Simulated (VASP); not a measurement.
# MnAs (P6_3/mmc) in VASP: single point with PBE

Aim: the single point of MnAs with PBE.

All numbers are computed with VASP 6.6.1; they aren't measurements. Logs are shortened: lines on timing, memory, paths and dates and some standing lists are left out, and cuts for length are marked.

### 1 The cell of the first run

The structure is hexagonal, space group P6_3/mmc (No. 194). Conventional cell: a = 3.830 Å, b = 3.830 Å, c = 5.875 Å, α = 90.00°, β = 90.00°, γ = 120.00°. Mn (site symmetry -3m) has 6 As at 2.65 Å and 2 Mn at 2.94 Å within 3.5 Å. Within 3.5 Å of As (site symmetry -6m2) lie 6 Mn at 2.65 Å.

### 2 Single point, PBE, collinear spin, antiferromagnetic start

Input file INCAR:

```
SYSTEM = MnAs
PREC = Accurate
ENCUT = 500
EDIFF = 1E-6
ISMEAR = -1
SIGMA = 0.15
LREAL = .False.
LASPH = .True.
NELM = 200
ALGO = Normal
ISIF = 2
LWAVE = .False.
LCHARG = .False.
ISPIN = 2
MAGMOM = 2.8 -2.8 0 0
LORBIT = 11
LMAXMIX = 4
GGA = PE
NBANDS = 30
GGA_COMPAT = .False.
```

Input file KPOINTS:

```
Automatic mesh
0
Gamma
  8 8 5
  0 0 0
```

Input file POSCAR:

```
MnAs
1.0
    3.8297592283      0.0000000000      0.0000000000
   -1.9148796142      3.3166685261      0.0000000000
    0.0000000000      0.0000000000      5.8747061371
Mn As
2 2
Direct
    0.0000000000      0.0000000000      0.0000000000
    0.0000000000      0.0000000000      0.5000000000
    0.3333333333      0.6666666667      0.2500000000
    0.6666666667      0.3333333333      0.7500000000
```

Potentials or basis: VASP PAW PBE potentials, release 64 (Mn_pv, As).

Run with:

```console
$ cat potpaw_PBE.64/Mn_pv/POTCAR potpaw_PBE.64/As/POTCAR > POTCAR
$ mpirun -np 1 vasp_std > vasp.out
```

OUTCAR:

```text
SYSTEM = MnAs
   PREC = Accurate
   ENCUT = 500
   EDIFF = 1E-6
   ISMEAR = -1
   LREAL = .False.
   LASPH = .True.
   NELM = 200
   ISIF = 2
   ISPIN = 2
   LORBIT = 11
   GGA = PE

 ion  position               nearest neighbor table
   1  0.000  0.000  0.000-   3 2.65   4 2.65   4 2.65   3 2.65   4 2.65   3 2.65   2 2.94   2 2.94

   2  0.000  0.000  0.500-   3 2.65   4 2.65   4 2.65   3 2.65   4 2.65   3 2.65   1 2.94   1 2.94

   3  0.333  0.667  0.250-   1 2.65   2 2.65   1 2.65   2 2.65   1 2.65   2 2.65
   4  0.667  0.333  0.750-   1 2.65   2 2.65   1 2.65   2 2.65   1 2.65   2 2.65

  LATTYP: Found a hexagonal cell.
 ALAT       =     3.8297592283
 C/A-ratio  =     1.5339622642

  Lattice vectors:

 A1 = (   3.8297592283,   0.0000000000,   0.0000000000)
 A2 = (  -1.9148796142,   3.3166685261,   0.0000000000)
 A3 = (   0.0000000000,   0.0000000000,   5.8747061371)

Analysis of symmetry for initial positions (statically):
=====================================================================
 Subroutine PRICEL returns:
 Original cell was already a primitive cell.

 Routine SETGRP: Setting up the symmetry group for a
 hexagonal supercell.

 Subroutine GETGRP returns: Found 24 space group operations
 (whereof 12 operations were pure point group operations)
 out of a pool of 24 trial point group operations.

The static configuration has the point symmetry D_3d.
 The point group associated with its full space group is D_6h.

Analysis of symmetry for dynamics (positions and initial velocities):
=====================================================================
 Subroutine PRICEL returns:
 Original cell was already a primitive cell.

 Routine SETGRP: Setting up the symmetry group for a
 hexagonal supercell.

 Subroutine GETGRP returns: Found 24 space group operations
 (whereof 12 operations were pure point group operations)
 out of a pool of 24 trial point group operations.

The dynamic configuration has the point symmetry D_3d.
 The point group associated with its full space group is D_6h.

Analysis of structural, dynamic, and magnetic symmetry:
=====================================================================
 Subroutine PRICEL returns:
 Original cell was already a primitive cell.

 Routine SETGRP: Setting up the symmetry group for a
 hexagonal supercell.

 Subroutine GETGRP returns: Found 24 space group operations
 (whereof 12 operations were pure point group operations)
 out of a pool of 24 trial point group operations.

The overall configuration has the point symmetry D_3d.
 The point group associated with its full space group is D_6h.

 Subroutine INISYM returns: Found 24 space group operations
 (whereof 12 operations are pure point group operations),
 and found     1 'primitive' translations

----------------------------------------------------------------------------------------

                                     Primitive cell

  volume of cell :      74.6208

  direct lattice vectors                    reciprocal lattice vectors
     3.829759228  0.000000000  0.000000000     0.261113021  0.150753684  0.000000000
    -1.914879614  3.316668526  0.000000000     0.000000000  0.301507369  0.000000000
     0.000000000  0.000000000  5.874706137     0.000000000  0.000000000  0.170221280

  length of vectors
     3.829759228  3.829759007  5.874706137     0.301507351  0.301507369  0.170221280

  position of ions in fractional coordinates (direct lattice)
     0.000000000  0.000000000  0.000000000
     0.000000000  0.000000000  0.500000000
     0.333333333  0.666666667  0.250000000
     0.666666667  0.333333333  0.750000000

  ion indices of the primitive-cell ions
   primitive index   ion index
                 1           1
                 2           2
                 3           3
                 4           4

----------------------------------------------------------------------------------------

 KPOINTS: Automatic mesh

Automatic generation of k-mesh.
 Grid dimensions read from file:
 generate k-points for:    8    8    5

 Generating k-lattice:

  Cartesian coordinates                     Fractional coordinates (reciprocal lattice)
     0.032639128  0.018844211  0.000000000     0.125000000  0.000000000  0.000000000
     0.000000000  0.037688421  0.000000000     0.000000000  0.125000000  0.000000000
     0.000000000  0.000000000  0.034044256     0.000000000  0.000000000  0.200000000

  Length of vectors
     0.037688419  0.037688421  0.034044256

  Shift w.r.t. Gamma in fractional coordinates (k-lattice)
     0.000000000  0.000000000  0.000000000

 Subroutine IBZKPT returns following result:
 ===========================================

 Found     30 irreducible k-points:

 Following reciprocal coordinates:
            Coordinates               Weight
  0.000000  0.000000  0.000000      1.000000
  0.125000  0.000000  0.000000      6.000000
  0.250000  0.000000  0.000000      6.000000
  0.375000 -0.000000  0.000000      6.000000
  0.500000  0.000000  0.000000      3.000000
  0.125000  0.125000  0.000000      6.000000
[... 16 lines left out ...]
  0.250000  0.000000  0.400000     12.000000
  0.375000 -0.000000  0.400000     12.000000
 [... further k-points ...]
   k-points           NKPTS =     30   k-points in BZ     NKDIM =     30   number of bands    NBANDS=     30
   number of dos      NEDOS =    301   number of ions     NIONS =      4
   total plane-waves  NPLWV =  37632
   dimension x,y,z NGX =    28 NGY =   28 NGZ =   48
   dimension x,y,z NGXF=    56 NGYF=   56 NGZF=   96
   ions per type =               2   2
   NGX,Y,Z   is equivalent  to a cutoff of  12.15, 12.15, 13.58 a.u.
   NGXF,Y,Z  is equivalent  to a cutoff of  24.31, 24.31, 27.17 a.u.
 SYSTEM =  MnAs
   PREC   = accura    normal or accurate (medium, high low for compatibility)
   ISTART =      0    job   : 0-new  1-cont  2-samecut
   ICHARG =      2    charge: 1-file 2-atom 10-const
   ISPIN  =      2    spin polarized calculation?
   LNONCOLLINEAR =      F non collinear calculations
   LSORBIT =      F    spin-orbit coupling
   LASPH  =      T    aspherical Exc in radial PAW
   ENCUT  =  500.0 eV  36.75 Ry    6.06 a.u.   6.98  6.98 10.71*2*pi/ulx,y,z
   NELM   =    200;   NELMIN=  2; NELMDL= -5     # of ELM steps
   EDIFF  = 0.1E-05   stopping-criterion for ELM
   LREAL  =      F    real-space projection
   EDIFFG = 0.1E-04   stopping-criterion for IOM
   NSW    =      0    number of steps for IOM
   IBRION =     -1    ionic relax: 0-MD 1-quasi-New 2-CG
   NFREE  =      0    steps in history (QN), initial steepest desc. (CG)
   ISIF   =      2    stress and relaxation
   ISYM   =      2    0-nonsym 1-usesym 2-fastsym
   POTIM  = 0.5000    time-step for ionic-motion
   TEBEG  =    0.0;   TEEND  =   0.0 temperature during run
   PSTRESS=    0.0 pullay stress
   NELECT =      36.0000    total number of electrons
   NUPDOWN=      -1.0000    fix difference up-down
   EMIN   =  10.00;   EMAX   =-10.00  energy-range for DOS
   EFERMI =   0.00;   METHOD = LEGACY
   ISMEAR =    -1;   SIGMA  =   0.15  broadening in eV -4-tet -1-fermi 0-gaus
   EFERMI_NEDOS =   21; number of points for ismear=-14 and -15
   IALGO  =     38    algorithm
   IMIX   =      4    mixing-type and parameters
     AMIX     =   0.40;   BMIX     =  1.00
     AMIX_MAG =   1.60;   BMIX_MAG =  1.00
  volume/ion in A,a.u.               =      18.66       125.89
  Fermi-wavevector in a.u.,A,eV,Ry     =   1.283973  2.426356 22.430371  1.648586
  Thomas-Fermi vector in A             =   2.416194
   LORBIT       =     11    0 simple, 1 ext, 2 COOP (PROOUT), +10 PAW based schemes
   GGA     = PE    functional components
   LHFCALC =     F    Hartree Fock is set to
   AEXX    =    0.0000 exact exchange contribution
   IVDW    =     0    specifies the selected vdW correction
   LEPSILON=     F    determine dielectric tensor
   LRPA    =     F    only Hartree local field effects (RPA)
 spin polarized calculation
  energy-cutoff  :      500.00
  volume of cell :       74.62
 maximum number of plane-waves:      1906
 NGX is ok and might be reduce to    28

 number of electron      36.0000020 magnetization      -0.0000000

 number of electron      36.0000020 magnetization       0.0000000

 Free energy of the ion-electron system (eV)
  ---------------------------------------------------
  ext. energy  EPLUGINS =         0.00000000
  ---------------------------------------------------
  free energy    TOTEN  =       -27.89242675 eV

  energy without entropy =      -27.65303197  energy(sigma->0) =      -27.77272936

 E-fermi :   5.6681     XC(G=0): -10.7103

 val. band max:        5.6377522275   @ k =   0.2500   0.2500   0.0000
 cond. band min:       5.6809806227   @ k =   0.1250   0.0000   0.4000
 fundamental gap:      0.0432283952
 Fermi energy:         5.6681293787

 spin component 1

 k-point     1 :       0.0000    0.0000    0.0000
  band No.  band energies     occupation
      1     -44.1386      1.00000
      2     -44.1386      1.00000
      3     -44.1070      1.00000
      4     -40.6282      1.00000
      5     -40.5914      1.00000
      6     -40.5914      1.00000
[... 781 lines left out ...]
     29      14.5037      0.00000
     30      16.2500      0.00000

 [... further k-points ...]

 spin component 2

 k-point     1 :       0.0000    0.0000    0.0000
  band No.  band energies     occupation
      1     -44.1386      1.00000
      2     -44.1386      1.00000
      3     -44.1070      1.00000
      4     -40.6282      1.00000
      5     -40.5914      1.00000
      6     -40.5914      1.00000
[... 781 lines left out ...]
     29      14.5694      0.00000
     30      16.1509      0.00000

 [... further k-points ...]
[... 5 lines left out ...]
  --------------------------------------------------------------------------------------
  -------------------------------------------------------------------------------------
  Total       -4.4820794     -4.4820787     -4.4851934      0.0000000     -0.0000000      0.0000000
  in kB      -96.2344219    -96.2344071    -96.3012816      0.0000000     -0.0000000      0.0000000
  external PRESSURE =     -96.2567035 kB  Pullay stress =       0.0000000 kB

 VOLUME and BASIS-vectors are now :
 -----------------------------------------------------------------------------
  energy-cutoff  :      500.00
  volume of cell :       74.62
      direct lattice vectors                 reciprocal lattice vectors
     3.829759228  0.000000000  0.000000000     0.261113021  0.150753684  0.000000000
    -1.914879614  3.316668526  0.000000000     0.000000000  0.301507369  0.000000000
     0.000000000  0.000000000  5.874706137     0.000000000  0.000000000  0.170221280

 POSITION                                       TOTAL-FORCE (eV/Angst)
 -----------------------------------------------------------------------------------
      0.00000      0.00000      0.00000        -0.000000      0.000000      0.000000
      0.00000      0.00000      2.93735        -0.000000      0.000000      0.000000
     -0.00000      2.21111      1.46868        -0.000000     -0.000000      0.000000
      1.91488      1.10556      4.40603         0.000000      0.000000     -0.000000
 -----------------------------------------------------------------------------------
    total drift:                               -0.000000      0.000000      0.000000

  FREE ENERGIE OF THE ION-ELECTRON SYSTEM (eV)
  ---------------------------------------------------
  free  energy   TOTEN  =       -27.8924267489 eV

  energy  without entropy=      -27.6530319679  energy(sigma->0) =      -27.77272936

 total charge

# of ion       s       p       d       tot
------------------------------------------
    1        0.260   6.202   5.004  11.466
    2        0.260   6.202   5.004  11.466
    3        1.228   1.464   0.039   2.731
    4        1.228   1.464   0.039   2.731
--------------------------------------------------
tot          2.976  15.333  10.086  28.395

 magnetization (x)

# of ion       s       p       d       tot
------------------------------------------
    1        0.036   0.033   3.265   3.334
    2       -0.036  -0.033  -3.265  -3.334
    3        0.000   0.000   0.000   0.000
    4        0.000   0.000   0.000   0.000
--------------------------------------------------
tot          0.000   0.000   0.000   0.000
```

Run time: 2.6 min. Hardware: 1 thread of Intel Xeon (Emerald Rapids), shared host; peak memory 0.27 GiB.

Results:

- Free energy: -27.8924 eV
- Pressure: -9.6 GPa
- Band gap on the k mesh: zero (filled and empty bands overlap)
- Net moment: 0.00 μB per cell
- Site moments: Mn +3.33, -3.33; As +0.00 μB
- Valence electrons inside the program's atomic spheres: Mn 11.47; As 2.73

Caveat: the cell stands under tension; the antiferromagnetic order is the one typed at the start, and another may lie lower.

The gap in the log of VASP goes by the Fermi energy; the results here count the filled bands.